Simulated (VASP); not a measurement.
# CoSn (P6/mmm) in VASP: further runs, part 2 of 2

VASP 6.6.1. Earlier steps stand in the parts before.

### Step 3. Single point, PBE, collinear spin, ferromagnetic start

Contents of INCAR:

```
SYSTEM = CoSn
ALGO = Normal ; EDIFF = 1E-6
ENCUT = 600 ; GGA = PE
GGA_COMPAT = .False. ; ISIF = 2
ISMEAR = 0 ; ISPIN = 2
LASPH = .True. ; LCHARG = .True.
LELF = .True. ; LMAXMIX = 4
LORBIT = 11 ; LREAL = .False.
LVHAR = .True. ; LWAVE = .False.
MAGMOM = 0.65 0.65 0.65 -0.01 -0.01 0.01 ; NBANDS = 48
NELM = 200 ; NUPDOWN = 1.8
PREC = Accurate ; SIGMA = 0.15
```

Contents of KPOINTS:

```
k-points
0
Gamma
  5 5 5
  0 0 0
```

Contents of POSCAR:

```
CoSn
1.0
    5.2460399300      0.0000000000      0.0000000000
   -2.6230199600      4.5432038500      0.0000000000
    0.0000000000      0.0000000000      4.1875903000
Co Sn
3 3
Direct
    0.0000000000      0.5000000000      0.0000000000
    0.5000000000      0.5000000000      0.0000000000
    0.5000000000      0.0000000000      0.0000000000
    0.6666666700      0.3333333300      0.5000000000
    0.3333333300      0.6666666700      0.5000000000
    0.0000000000      0.0000000000      0.0000000000
```

Potentials or basis: VASP PAW PBE potentials, release 64 (Co, Sn_d).

Command:

```
> cat potpaw_PBE.64/Co/POTCAR potpaw_PBE.64/Sn_d/POTCAR > POTCAR
> mpirun -np 1 vasp_std > vasp.out
```

OUTCAR:

```text
SYSTEM = CoSn
   EDIFF = 1E-6
   ENCUT = 600
   GGA = PE
   ISIF = 2
   ISMEAR = 0
   ISPIN = 2
   LASPH = .True.
   LORBIT = 11
   LREAL = .False.
   NELM = 200
   NUPDOWN = 1.8
   PREC = Accurate

 ion  position               nearest neighbor table
   1  0.000  0.500  0.000-   4 2.58   5 2.58   4 2.58   5 2.58   6 2.62   6 2.62   2 2.62   2 2.62
                             3 2.62   3 2.62
   2  0.500  0.500  0.000-   4 2.58   5 2.58   4 2.58   5 2.58   3 2.62   3 2.62   1 2.62   1 2.62
                             6 2.62   6 2.62
   3  0.500  0.000  0.000-   4 2.58   5 2.58   4 2.58   5 2.58   2 2.62   2 2.62   6 2.62   6 2.62
                             1 2.62   1 2.62
   4  0.667  0.333  0.500-   3 2.58   3 2.58   1 2.58   1 2.58   2 2.58   2 2.58   5 3.03   5 3.03
                             5 3.03   6 3.68   6 3.68   6 3.68   6 3.68   6 3.68   6 3.68
   5  0.333  0.667  0.500-   3 2.58   3 2.58   1 2.58   1 2.58   2 2.58   2 2.58   4 3.03   4 3.03
                             4 3.03   6 3.68   6 3.68   6 3.68   6 3.68   6 3.68   6 3.68
   6  0.000  0.000  0.000-   1 2.62   1 2.62   3 2.62   3 2.62   2 2.62   2 2.62   5 3.68   4 3.68
                             5 3.68   4 3.68   4 3.68   4 3.68   5 3.68   5 3.68   4 3.68   5 3.68

  LATTYP: Found a hexagonal cell.
 ALAT       =     5.2460399300
 C/A-ratio  =     0.7982383581

  Lattice vectors:

 A1 = (   5.2460399300,   0.0000000000,   0.0000000000)
 A2 = (  -2.6230199600,   4.5432038500,   0.0000000000)
 A3 = (   0.0000000000,   0.0000000000,   4.1875903000)

Analysis of symmetry for initial positions (statically):
=====================================================================
 Subroutine PRICEL returns:
 Original cell was already a primitive cell.

 Routine SETGRP: Setting up the symmetry group for a
 hexagonal supercell.

 Subroutine GETGRP returns: Found 24 space group operations
 (whereof 24 operations were pure point group operations)
 out of a pool of 24 trial point group operations.

The static configuration has the point symmetry D_6h.

Analysis of symmetry for dynamics (positions and initial velocities):
=====================================================================
 Subroutine PRICEL returns:
 Original cell was already a primitive cell.

 Routine SETGRP: Setting up the symmetry group for a
 hexagonal supercell.

 Subroutine GETGRP returns: Found 24 space group operations
 (whereof 24 operations were pure point group operations)
 out of a pool of 24 trial point group operations.

The dynamic configuration has the point symmetry D_6h.

Analysis of structural, dynamic, and magnetic symmetry:
=====================================================================
 Subroutine PRICEL returns:
 Original cell was already a primitive cell.

 Routine SETGRP: Setting up the symmetry group for a
 hexagonal supercell.

 Subroutine GETGRP returns: Found 24 space group operations
 (whereof 24 operations were pure point group operations)
 out of a pool of 24 trial point group operations.

The overall configuration has the point symmetry D_6h.

 Subroutine INISYM returns: Found 24 space group operations
 (whereof 24 operations are pure point group operations),
 and found     1 'primitive' translations

----------------------------------------------------------------------------------------

                                     Primitive cell

  volume of cell :      99.8063

  direct lattice vectors                    reciprocal lattice vectors
     5.246039930  0.000000000  0.000000000     0.190619975  0.110054494  0.000000000
[... 96 lines left out ...]
   NUPDOWN=       1.8000    fix difference up-down
   EMIN   =  10.00;   EMAX   =-10.00  energy-range for DOS
   EFERMI =   0.00;   METHOD = LEGACY
   ISMEAR =     0;   SIGMA  =   0.15  broadening in eV -4-tet -1-fermi 0-gaus
   EFERMI_NEDOS =   21; number of points for ismear=-14 and -15
   IALGO  =     38    algorithm
   IMIX   =      4    mixing-type and parameters
     AMIX     =   0.40;   BMIX     =  1.00
     AMIX_MAG =   1.60;   BMIX_MAG =  1.00
  volume/ion in A,a.u.               =      16.63       112.25
  Fermi-wavevector in a.u.,A,eV,Ry     =   1.447567  2.735504 28.510312  2.095449
  Thomas-Fermi vector in A             =   2.565507
   LORBIT       =     11    0 simple, 1 ext, 2 COOP (PROOUT), +10 PAW based schemes
   GGA     = PE    functional components
   LHFCALC =     F    Hartree Fock is set to
   AEXX    =    0.0000 exact exchange contribution
   IVDW    =     0    specifies the selected vdW correction
   LEPSILON=     F    determine dielectric tensor
   LRPA    =     F    only Hartree local field effects (RPA)
 spin polarized calculation
 Gauss-broadening in eV      SIGMA  =   0.15
  energy-cutoff  :      600.00
  volume of cell :       99.81
 maximum number of plane-waves:      3377
 NGX is ok and might be reduce to    42

 number of electron      69.0000021 magnetization       1.7999873

 Free energy of the ion-electron system (eV)
  ---------------------------------------------------
  ext. energy  EPLUGINS =         0.00000000
  ---------------------------------------------------
  free energy    TOTEN  =       -32.96956416 eV

  energy without entropy =      -32.86489295  energy(sigma->0) =      -32.91722856

 E-fermi :  10.1015     XC(G=0): -11.8662

 val. band max:       10.4671154001   @ k =   0.4000  -0.0000   0.0000
 cond. band min:      10.1190675951   @ k =   0.2000   0.2000   0.2000
 fundamental gap:     -0.3480478050
 Fermi energy:        10.4939191880

 spin component 1

 k-point     1 :       0.0000    0.0000    0.0000
  band No.  band energies     occupation
      1     -11.3253      1.00000
      2     -11.2162      1.00000
      3     -11.2162      1.00000
      4     -11.2041      1.00000
      5     -11.2041      1.00000
      6     -11.1169      1.00000
[... 724 lines left out ...]
     45      18.6888      0.00000
     46      19.5616      0.00000
 Fermi energy:        10.1015114445

 spin component 2

 k-point     1 :       0.0000    0.0000    0.0000
  band No.  band energies     occupation
      1     -11.3064      1.00000
      2     -11.2084      1.00000
      3     -11.2084      1.00000
      4     -11.2039      1.00000
      5     -11.2039      1.00000
      6     -11.1201      1.00000
[... 724 lines left out ...]
     45      18.8020      0.00000
     46      19.6566      0.00000
 [bands above 46 left out]

------------------------ aborting loop because EDIFF is reached ----------------------------------------

  FORCE on cell =-STRESS in cart. coord.  units (eV):
  Direction    XX          YY          ZZ          XY          YZ          ZX
  --------------------------------------------------------------------------------------
  -------------------------------------------------------------------------------------
  Total        2.8108103      2.8108103      3.9469297      0.0000000      0.0000000      0.0000000
  in kB       45.1215612     45.1215612     63.3595341      0.0000000      0.0000000      0.0000000
  external PRESSURE =      51.2008855 kB  Pullay stress =       0.0000000 kB

 VOLUME and BASIS-vectors are now :
 -----------------------------------------------------------------------------
  energy-cutoff  :      600.00
  volume of cell :       99.81
      direct lattice vectors                 reciprocal lattice vectors
     5.246039930  0.000000000  0.000000000     0.190619975  0.110054494  0.000000000
    -2.623019960  4.543203850  0.000000000     0.000000000  0.220108988  0.000000000
     0.000000000  0.000000000  4.187590300     0.000000000  0.000000000  0.238800821

 POSITION                                       TOTAL-FORCE (eV/Angst)
 -----------------------------------------------------------------------------------
     -1.31151      2.27160      0.00000        -0.000000      0.000000      0.000000
      1.31151      2.27160      0.00000        -0.000000      0.000000      0.000000
      2.62302      0.00000      0.00000        -0.000000      0.000000      0.000000
      2.62302      1.51440      2.09380        -0.000000      0.000000      0.000000
     -0.00000      3.02880      2.09380         0.000000     -0.000000      0.000000
      0.00000      0.00000      0.00000        -0.000000      0.000000      0.000000
 -----------------------------------------------------------------------------------
    total drift:                                0.000000      0.000000     -0.000000

  FREE ENERGIE OF THE ION-ELECTRON SYSTEM (eV)
  ---------------------------------------------------
  free  energy   TOTEN  =       -32.9695641570 eV

  energy  without entropy=      -32.8648929535  energy(sigma->0) =      -32.91722856

 total charge

# of ion       s       p       d       tot
------------------------------------------
    1        0.406   0.478   7.470   8.354
    2        0.406   0.478   7.470   8.354
    3        0.406   0.478   7.470   8.354
    4        1.130   1.274  10.075  12.479
    5        1.130   1.274  10.075  12.479
    6        1.158   1.140  10.037  12.336
--------------------------------------------------
tot          4.636   5.121  52.598  62.355

 magnetization (x)

# of ion       s       p       d       tot
------------------------------------------
    1        0.001   0.002   0.582   0.586
    2        0.001   0.002   0.582   0.586
    3        0.001   0.002   0.582   0.586
    4        0.000  -0.011  -0.001  -0.011
    5        0.000  -0.011  -0.001  -0.011
    6        0.005   0.005   0.001   0.011
--------------------------------------------------
tot          0.010  -0.009   1.745   1.745
```

Run time: 6.7 min. Hardware: 1 thread of Oxide Virtual Turin-like, shared host; peak memory 0.32 GiB.

What came out:

```
Free energy                                           : -32.9696 eV
Pressure                                              : 5.1 GPa
Net moment                                            : 1.80 μB per cell
Site moments                                          : Co +0.59; Sn -0.01, +0.01 (each value once) μB
Valence electrons inside the program's atomic spheres : Co 8.35; Sn 12.48, 12.34 (each value once)
```

Caveat: the cell stands under pressure; spin-orbit coupling is left out, which moves the levels of the heavy elements; the total moment is fixed, so each spin has its own Fermi level and the state may be an excited one.
